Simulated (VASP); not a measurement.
CdO, 2 atoms in the cell. Symmetry: Fm-3m, No. 225, cubic system. The conventional cell has a = 4.598 Å, b = 4.598 Å, c = 4.598 Å, α = 90.00°, β = 90.00°, γ = 90.00°. Cd (site symmetry m-3m) has 6 O at 2.30 Å within 3.0 Å. Within 3.0 Å of O (site symmetry m-3m) lie 6 Cd at 2.30 Å. 

```yaml
Program: VASP 6.6.1
Task: elastic constants
Functional: PBEsol
Potentials_or_basis: VASP PAW PBE potentials, release 64 (Cd, O)
Cutoff: 600 eV
k_mesh: 18 × 18 × 18
Occupations: fermi-dirac, width 0.05 eV
Spin: no spin polarisation
Dipole_correction: no
Ions_in_elastic_constants: relaxed
Further_INCAR_settings: ALGO = Normal; EDIFF = 1e-08; IBRION = 6; POTIM = 0.015; NSW = 1; ISIF = 3
```

Potentials or basis: VASP PAW PBE potentials, release 64 (Cd, O).

The run is started by

```sh
$ cat potpaw_PBE.64/Cd/POTCAR potpaw_PBE.64/O/POTCAR > POTCAR
$ mpirun -np 1 vasp_std > vasp.out
```

Hardware: 1 thread of Intel(R) Xeon(R) 6975P-C (Granite Rapids) (shared host).

Problem. Estimate the wall time of this run.

Solution. It took 28 min on 1 thread of Intel(R) Xeon(R) 6975P-C (Granite Rapids), on a shared host, peak memory 1.1 GiB. Counts: scf iterations 167, k points 195.
